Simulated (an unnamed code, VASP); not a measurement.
# One calculation of Mo, two programs

```
CELL_PARAMETERS angstrom
2.87908 0.00000 0.00000
-1.43954 2.49335 0.00000
0.00000 0.00000 9.18987
ATOMIC_POSITIONS crystal
Mo 0.33333 0.66667 0.38263
Mo 0.66667 0.33333 0.88263
Mo 0.66667 0.33333 0.61737
Mo 0.33333 0.66667 0.11737
```

Alike in both runs: task relaxation of cell and atoms; functional PBE; k mesh 18 × 18 × 6; occupations gaussian, width 0.1 eV; no spin polarisation.

|  | VASP | unnamed code |
| --- | --- | --- |
| version | VASP 6.6.1 | unnamed code |
| potentials or method | VASP PAW PBE potentials, release 64 (Mo_sv) | scalar-relativistic, plane waves, PAW |
| plane-wave cutoff (eV) | 600 | 420 |
| valence electrons in the cell | 56 | 56 |

|  | VASP | unnamed code | unnamed code less VASP |
| --- | --- | --- | --- |
| gap on the k mesh at the Fermi level, each at its own relaxed structure (eV) | none | none | - |
| relaxed volume (Å³/atom) | 16.53 | 16.49 | -0.041 |
| relaxed length of the cell vector where the two differ most in proportion (Å) | 9.267 | 9.257 | -0.0103 |

A gap of «none» marks a metal or a gap that the smearing closes.
